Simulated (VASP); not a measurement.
# Si in VASP: further runs

Runs on Si. Level: PBE+D3(BJ). Tasks: single point.

All numbers are computed with VASP 6.6.1; they aren't measurements. Logs are shortened: lines on timing, memory, paths and dates and some standing lists are left out, and cuts for length are marked.

### 1 The cell of the first run

The cell holds a slab with vacuum, 24 atoms: a = 7.667 Å, b = 7.667 Å, c = 23.777 Å, α = 90.00°, β = 90.00°, γ = 90.00°.

### 2 Single point, PBE+D3(BJ)

INCAR

```
  PREC = Accurate
  ENCUT = 520
  EDIFF = 1E-6
  ISMEAR = 0
  SIGMA = 0.05
  LREAL = Auto
  LASPH = True
  NELM = 60
  ALGO = Normal
  ISIF = 2
  LWAVE = False
  LCHARG = True
  LDIPOL = True
  IDIPOL = 3
  DIPOL = 0.5 0.5 0.500
  GGA = PE
  IVDW = 12
  LELF = True
  LVHAR = True
  LVACPOTAV = True
  NBANDS = 66
```

KPOINTS

```
Automatic mesh
0
Gamma
  4 4 1
```

POSCAR

```
Si
1.0
    7.6671877233      0.0000000000      0.0000000000
    0.0000000000      7.6671877233      0.0000000000
    0.0000000000      0.0000000000     23.7769005398
Si
24
Direct
    0.5000000000      0.2500000000      0.3574898245
    0.5000000000      0.7500000000      0.3574898245
    0.0000000000      0.2500000000      0.3574898245
    0.0000000000      0.7500000000      0.3574898245
    0.5000000000      0.5000000000      0.4144938947
    0.5000000000      0.0000000000      0.4144938947
    0.0000000000      0.5000000000      0.4144938947
    0.0000000000      0.0000000000      0.4144938947
    0.7500000000      0.5000000000      0.4714979649
    0.7500000000      0.0000000000      0.4714979649
    0.2500000000      0.5000000000      0.4714979649
    0.2500000000      0.0000000000      0.4714979649
    0.7500000000      0.7500000000      0.5282732412
    0.7500000000      0.2500000000      0.5282732412
    0.2500000000      0.7500000000      0.5282732412
    0.2500000000      0.2500000000      0.5282732412
    0.0000000000      0.7500000000      0.5856019703
    0.0000000000      0.2500000000      0.5856019703
    0.5000000000      0.7500000000      0.5856019703
    0.5000000000      0.2500000000      0.5856019703
    0.0000000000      0.0000000000      0.6419875586
    0.0000000000      0.5000000000      0.6419875586
    0.5000000000      0.0000000000      0.6419875586
    0.5000000000      0.5000000000      0.6419875586
```

Potentials or basis: VASP PAW PBE potentials, release 64 (Si).

Command:

```console
$ cat potpaw_PBE.64/Si/POTCAR > POTCAR
$ mpirun -np 1 vasp_std > vasp.out
```

OUTCAR:

```text
PREC = Accurate
   ENCUT = 520
   EDIFF = 1E-6
   ISMEAR = 0
   LREAL = Auto
   LASPH = True
   NELM = 60
   ISIF = 2
   GGA = PE
   IVDW = 12
 IVDW          = 12

 ion  position               nearest neighbor table
   1  0.500  0.250  0.357-   5 2.35   6 2.35
   2  0.500  0.750  0.357-   5 2.35   6 2.35
   3  0.000  0.250  0.357-   7 2.35   8 2.35
   4  0.000  0.750  0.357-   7 2.35   8 2.35
   5  0.500  0.500  0.414-   1 2.35   2 2.35   9 2.35  11 2.35
   6  0.500  0.000  0.414-   1 2.35   2 2.35  10 2.35  12 2.35
   7  0.000  0.500  0.414-   3 2.35   4 2.35   9 2.35  11 2.35
   8  0.000  0.000  0.414-   3 2.35   4 2.35  10 2.35  12 2.35
   9  0.750  0.500  0.471-  13 2.34  14 2.34   5 2.35   7 2.35
  10  0.750  0.000  0.471-  13 2.34  14 2.34   6 2.35   8 2.35
[... 8 lines left out ...]
  19  0.500  0.750  0.586-  23 2.34  24 2.34  13 2.35  15 2.35
  20  0.500  0.250  0.586-  23 2.34  24 2.34  14 2.35  16 2.35
  21  0.000  0.000  0.642-  17 2.34  18 2.34
  22  0.000  0.500  0.642-  17 2.34  18 2.34
  23  0.500  0.000  0.642-  19 2.34  20 2.34
  24  0.500  0.500  0.642-  19 2.34  20 2.34

  LATTYP: Found a simple tetragonal cell.
 ALAT       =     7.6671877233
 C/A-ratio  =     3.1011240885

  Lattice vectors:

 A1 = (   7.6671877233,   0.0000000000,   0.0000000000)
 A2 = (   0.0000000000,   7.6671877233,   0.0000000000)
 A3 = (   0.0000000000,   0.0000000000,  23.7769005398)

Analysis of symmetry for initial positions (statically):
=====================================================================
 Subroutine PRICEL returns following result:

  LATTYP: Found a simple tetragonal cell.
 ALAT       =     3.8335938617
 C/A-ratio  =     6.2022481770

  Lattice vectors:

 A1 = (   3.8335938617,   0.0000000000,   0.0000000000)
 A2 = (   0.0000000000,   3.8335938617,   0.0000000000)
 A3 = (   0.0000000000,   0.0000000000,  23.7769005398)

   4 primitive cells build up your supercell.

 Routine SETGRP: Setting up the symmetry group for a
 simple tetragonal supercell.

 Subroutine GETGRP returns: Found  4 space group operations
 (whereof  4 operations were pure point group operations)
 out of a pool of 16 trial point group operations.

The static configuration has the point symmetry C_2v.

Analysis of symmetry for dynamics (positions and initial velocities):
=====================================================================
 Subroutine PRICEL returns following result:

  LATTYP: Found a simple tetragonal cell.
 ALAT       =     3.8335938617
 C/A-ratio  =     6.2022481770

  Lattice vectors:

 A1 = (   3.8335938617,   0.0000000000,   0.0000000000)
 A2 = (   0.0000000000,   3.8335938617,   0.0000000000)
 A3 = (   0.0000000000,   0.0000000000,  23.7769005398)

   4 primitive cells build up your supercell.

 Routine SETGRP: Setting up the symmetry group for a
 simple tetragonal supercell.

 Subroutine GETGRP returns: Found  4 space group operations
 (whereof  4 operations were pure point group operations)
 out of a pool of 16 trial point group operations.

The dynamic configuration has the point symmetry C_2v.

 Subroutine INISYM returns: Found  4 space group operations
 (whereof  4 operations are pure point group operations),
 and found     4 'primitive' translations

----------------------------------------------------------------------------------------

                                     Primitive cell

  volume of cell :     349.4358

  direct lattice vectors                    reciprocal lattice vectors
     3.833593862  0.000000000  0.000000000     0.260851837  0.000000000  0.000000000
     0.000000000  3.833593862  0.000000000     0.000000000  0.260851837  0.000000000
     0.000000000  0.000000000 23.776900540     0.000000000  0.000000000  0.042057626

  length of vectors
     3.833593862  3.833593862 23.776900540     0.260851837  0.260851837  0.042057626

  position of ions in fractional coordinates (direct lattice)
     0.000000000  0.500000000  0.357489824
     0.000000000  0.000000000  0.414493895
     0.500000000  0.000000000  0.471497965
     0.500000000  0.500000000  0.528273241
     0.000000000  0.500000000  0.585601970
     0.000000000  0.000000000  0.641987559

  ion indices of the primitive-cell ions
   primitive index   ion index
                 1           1
                 2           5
                 3           9
                 4          14
                 5          20
                 6          23

----------------------------------------------------------------------------------------

 KPOINTS: Automatic mesh

Automatic generation of k-mesh.
 Grid dimensions read from file:
 generate k-points for:    4    4    1

 Generating k-lattice:

  Cartesian coordinates                     Fractional coordinates (reciprocal lattice)
     0.032606480  0.000000000  0.000000000     0.250000000  0.000000000  0.000000000
     0.000000000  0.032606480  0.000000000     0.000000000  0.250000000  0.000000000
     0.000000000  0.000000000  0.042057626     0.000000000  0.000000000  1.000000000

  Length of vectors
     0.032606480  0.032606480  0.042057626

  Shift w.r.t. Gamma in fractional coordinates (k-lattice)
     0.000000000  0.000000000  0.000000000

 Subroutine IBZKPT returns following result:
 ===========================================

 Found      9 irreducible k-points:

 Following reciprocal coordinates:
            Coordinates               Weight
  0.000000  0.000000  0.000000      1.000000
  0.250000  0.000000  0.000000      2.000000
  0.000000  0.250000  0.000000      2.000000
  0.500000  0.000000  0.000000      1.000000
  0.000000  0.500000  0.000000      1.000000
  0.250000  0.250000  0.000000      4.000000
  0.500000  0.250000  0.000000      2.000000
 -0.250000  0.500000  0.000000      2.000000
  0.500000  0.500000  0.000000      1.000000
   k-points           NKPTS =      9   k-points in BZ     NKDIM =      9   number of bands    NBANDS=     66
   number of dos      NEDOS =    301   number of ions     NIONS =     24
   total plane-waves  NPLWV = 648000
   dimension x,y,z NGX =    60 NGY =   60 NGZ =  180
   dimension x,y,z NGXF=   120 NGYF=  120 NGZF=  360
   ions per type =              24
   NGX,Y,Z   is equivalent  to a cutoff of  13.01, 13.01, 12.59 a.u.
   NGXF,Y,Z  is equivalent  to a cutoff of  26.02, 26.02, 25.17 a.u.
 SYSTEM =  unknown system
   PREC   = accura    normal or accurate (medium, high low for compatibility)
   ISTART =      0    job   : 0-new  1-cont  2-samecut
   ICHARG =      2    charge: 1-file 2-atom 10-const
   ISPIN  =      1    spin polarized calculation?
   LNONCOLLINEAR =      F non collinear calculations
   LSORBIT =      F    spin-orbit coupling
   LASPH  =      T    aspherical Exc in radial PAW
   ENCUT  =  520.0 eV  38.22 Ry    6.18 a.u.  14.26 14.26 44.21*2*pi/ulx,y,z
   NELM   =     60;   NELMIN=  2; NELMDL= -5     # of ELM steps
   EDIFF  = 0.1E-05   stopping-criterion for ELM
   LREAL  =      T    real-space projection
   EDIFFG = 0.1E-04   stopping-criterion for IOM
   NSW    =      0    number of steps for IOM
   IBRION =     -1    ionic relax: 0-MD 1-quasi-New 2-CG
   NFREE  =      0    steps in history (QN), initial steepest desc. (CG)
   ISIF   =      2    stress and relaxation
   ISYM   =      2    0-nonsym 1-usesym 2-fastsym
   POTIM  = 0.5000    time-step for ionic-motion
   TEBEG  =    0.0;   TEEND  =   0.0 temperature during run
   PSTRESS=    0.0 pullay stress
   NELECT =      96.0000    total number of electrons
   NUPDOWN=      -1.0000    fix difference up-down
   EMIN   =  10.00;   EMAX   =-10.00  energy-range for DOS
   EFERMI =   0.00;   METHOD = LEGACY
   ISMEAR =     0;   SIGMA  =   0.05  broadening in eV -4-tet -1-fermi 0-gaus
   EFERMI_NEDOS =   21; number of points for ismear=-14 and -15
   IALGO  =     38    algorithm
   IMIX   =      4    mixing-type and parameters
     AMIX     =   0.40;   BMIX     =  1.00
     AMIX_MAG =   1.60;   BMIX_MAG =  1.00
  volume/ion in A,a.u.               =      58.24       393.02
  Fermi-wavevector in a.u.,A,eV,Ry     =   0.670434  1.266937  6.115572  0.449482
  Thomas-Fermi vector in A             =   1.745951
   LORBIT       =      0    0 simple, 1 ext, 2 COOP (PROOUT), +10 PAW based schemes
   GGA     = PE    functional components
   LHFCALC =     F    Hartree Fock is set to
   AEXX    =    0.0000 exact exchange contribution
   IVDW    =    12    specifies the selected vdW correction
   LEPSILON=     F    determine dielectric tensor
   LRPA    =     F    only Hartree local field effects (RPA)
 non-spin polarized calculation
 Gauss-broadening in eV      SIGMA  =   0.05
  energy-cutoff  :      520.00
  volume of cell :     1397.74
 maximum number of plane-waves:     37672
 NGX is ok and might be reduce to    60

 dipolmoment           0.000000      0.000000      0.000094 electrons x Angstroem

 number of electron      96.0000000 magnetization

 dipolmoment           0.000000      0.000000     -0.004078 electrons x Angstroem

 Free energy of the ion-electron system (eV)
  ---------------------------------------------------
  ext. energy  EPLUGINS =         0.00000000
  ---------------------------------------------------
  free energy    TOTEN  =      -114.66798513 eV

  energy without entropy =     -114.64971854  energy(sigma->0) =     -114.65885184

 E-fermi :  -1.5609     XC(G=0):  -4.0254

 val. band max:       -1.5659122558   @ k =   0.5000   0.0000   0.0000
 cond. band min:      -1.5336648495   @ k =   0.2500   0.2500   0.0000
 fundamental gap:      0.0322474063
 Fermi energy:        -1.5608957995

 k-point     1 :       0.0000    0.0000    0.0000
  band No.  band energies     occupation
      1     -12.9442      2.00000
      2     -11.7209      2.00000
      3     -11.2032      2.00000
      4     -11.1316      2.00000
      5     -11.1308      2.00000
      6     -10.8657      2.00000
[... 556 lines left out ...]
     59       1.5396      0.00000
     60       1.5396      0.00000
 [bands above 60 left out]

------------------------ aborting loop because EDIFF is reached ----------------------------------------

 Edisp (eV)   -6.19573

 E8    (eV) :    -2.6630

  FORCE on cell =-STRESS in cart. coord.  units (eV):
  Direction    XX          YY          ZZ          XY          YZ          ZX
  --------------------------------------------------------------------------------------
  -------------------------------------------------------------------------------------
  Total     -15.79512    -0.94911    -0.58518     0.00000     0.00000     0.00000
  in kB     -18.10532    -1.08792    -0.67076     0.00000     0.00000     0.00000
  external pressure =       -6.62 kB  Pullay stress =        0.00 kB

 VOLUME and BASIS-vectors are now :
 -----------------------------------------------------------------------------
  energy-cutoff  :      520.00
  volume of cell :     1397.74
      direct lattice vectors                 reciprocal lattice vectors
     7.667187723  0.000000000  0.000000000     0.130425918  0.000000000  0.000000000
     0.000000000  7.667187723  0.000000000     0.000000000  0.130425918  0.000000000
     0.000000000  0.000000000 23.776900540     0.000000000  0.000000000  0.042057626

 POSITION                                       TOTAL-FORCE (eV/Angst)
 -----------------------------------------------------------------------------------
      3.83359      1.91680      8.50000        -0.000000      0.000000      0.093560
      3.83359      5.75039      8.50000         0.000000      0.000000      0.093560
      0.00000      1.91680      8.50000        -0.000000     -0.000000      0.093560
      0.00000      5.75039      8.50000         0.000000      0.000000      0.093560
      3.83359      3.83359      9.85538        -0.000000      0.000000     -0.129378
      3.83359      0.00000      9.85538        -0.000000      0.000000     -0.129378
[... 16 lines left out ...]
      3.83359      0.00000     15.26447        -0.000000      0.000000     -0.011123
      3.83359      3.83359     15.26447        -0.000000      0.000000     -0.011123
 -----------------------------------------------------------------------------------
    total drift:                               -0.000000     -0.000000     -0.016929

  FREE ENERGIE OF THE ION-ELECTRON SYSTEM (eV)
  ---------------------------------------------------
  free  energy   TOTEN  =      -120.8637175009 eV

  energy  without entropy=     -120.8454509121  energy(sigma->0) =     -120.85458421

 vacuum level on the upper side and lower side of the slab         3.774         3.787
```

Run time: 59 min. Hardware: 1 thread of AMD EPYC 7R13 (Zen 3), shared host; peak memory 1.4 GiB.

Results:

```yaml
Free_energy: -120.8637 eV
Largest_force: 0.129 eV/Å
Band_gap_on_the_k_mesh: zero (bands 48 and 49 overlap by 0.46 eV)
Dispersion_energy_per_atom: -0.258 eV
```

Forces in eV/Å, atoms in the order of the input:
```
Si   0.000  0.000  0.094
Si   0.000  0.000  0.094
Si   0.000  0.000  0.094
Si   0.000  0.000  0.094
Si   0.000  0.000 -0.129
Si   0.000  0.000 -0.129
Si   0.000  0.000 -0.129
Si   0.000  0.000 -0.129
Si   0.000  0.000  0.039
Si   0.000  0.000  0.039
Si   0.000  0.000  0.039
Si   0.000  0.000  0.039
Si   0.000  0.000  0.005
Si   0.000  0.000  0.005
Si   0.000  0.000  0.005
Si   0.000  0.000  0.005
Si   0.000  0.000  0.003
Si   0.000  0.000  0.003
Si   0.000  0.000  0.003
Si   0.000  0.000  0.003
Si   0.000  0.000 -0.011
Si   0.000  0.000 -0.011
Si   0.000  0.000 -0.011
Si   0.000  0.000 -0.011
```

### 3 Single point, PBE+D3(BJ)

INCAR is that of step 2.

KPOINTS is that of step 2.

POSCAR

```
Si
1.0
    7.6671877233      0.0000000000      0.0000000000
    0.0000000000      7.6671877233      0.0000000000
    0.0000000000      0.0000000000     23.7769005398
Si
24
Direct
    0.5000000000      0.2500000000      0.3574898245
    0.5000000000      0.7500000000      0.3574898245
    0.0000000000      0.2500000000      0.3574898245
    0.0000000000      0.7500000000      0.3574898245
    0.5000000000      0.5000000000      0.4144938947
    0.5000000000      0.0000000000      0.4144938947
    0.0000000000      0.5000000000      0.4144938947
    0.0000000000      0.0000000000      0.4144938947
    0.7500000000      0.5000000000      0.4714979649
    0.7500000000      0.0000000000      0.4714979649
    0.2500000000      0.5000000000      0.4714979649
    0.2500000000      0.0000000000      0.4714979649
    0.7500000000      0.7500000000      0.5282732342
    0.7500000000      0.2500000000      0.5282732342
    0.2500000000      0.7500000000      0.5282732342
    0.2500000000      0.2500000000      0.5282732342
    0.0000000000      0.7500000000      0.5856019544
    0.0000000000      0.2500000000      0.5856019544
    0.5000000000      0.7500000000      0.5856019544
    0.5000000000      0.2500000000      0.5856019544
    0.0000000000      0.0000000000      0.6419875460
    0.0000000000      0.5000000000      0.6419875460
    0.5000000000      0.0000000000      0.6419875460
    0.5000000000      0.5000000000      0.6419875460
```

Potentials or basis: VASP PAW PBE potentials, release 64 (Si).

Command:

```console
$ cat potpaw_PBE.64/Si/POTCAR > POTCAR
$ mpirun -np 1 vasp_std > vasp.out
```

Wall time 45 min (1 thread of Intel Xeon Platinum 8259CL at 2.50GHz (Skylake/Cascade Lake), shared host); peak memory 1.4 GiB.

It converged, with:

| Item | Value |
| --- | --- |
| Free energy | -120.8637 eV |
| Largest force | 0.129 eV/Å |
| Band gap on the k mesh | zero (bands 48 and 49 overlap by 0.46 eV) |
| Dispersion energy per atom | -0.258 eV |

Forces on the atoms (eV/Å):
```
Si   0.000  0.000  0.094
Si   0.000  0.000  0.094
Si   0.000  0.000  0.094
Si   0.000  0.000  0.094
Si   0.000  0.000 -0.129
Si   0.000  0.000 -0.129
Si   0.000  0.000 -0.129
Si   0.000  0.000 -0.129
Si   0.000  0.000  0.039
Si   0.000  0.000  0.039
Si   0.000  0.000  0.039
Si   0.000  0.000  0.039
Si   0.000  0.000  0.005
Si   0.000  0.000  0.005
Si   0.000  0.000  0.005
Si   0.000  0.000  0.005
Si   0.000  0.000  0.003
Si   0.000  0.000  0.003
Si   0.000  0.000  0.003
Si   0.000  0.000  0.003
Si   0.000  0.000 -0.011
Si   0.000  0.000 -0.011
Si   0.000  0.000 -0.011
Si   0.000  0.000 -0.011
```

Levels at points of the mesh, in eV from the Fermi level:
| k point | band 46 | band 47 | band 48 | band 49 | band 50 | band 51 |
| --- | --- | --- | --- | --- | --- | --- |
| (0.00, 0.00, 0.00) | -0.56 | -0.55 | -0.54 | -0.26 | 0.41 | 0.46 |
| (0.50, 0.00, 0.00) | -0.34 | -0.01 | -0.01 | 0.67 | 0.67 | 0.68 |
| (0.00, 0.50, 0.00) | -0.24 | -0.21 | -0.21 | -0.08 | -0.08 | -0.05 |
| (0.50, 0.50, 0.00) | -0.07 | -0.07 | -0.07 | 0.57 | 0.57 | 0.57 |

The gap in the log of VASP goes by the Fermi energy; the results here count the filled bands.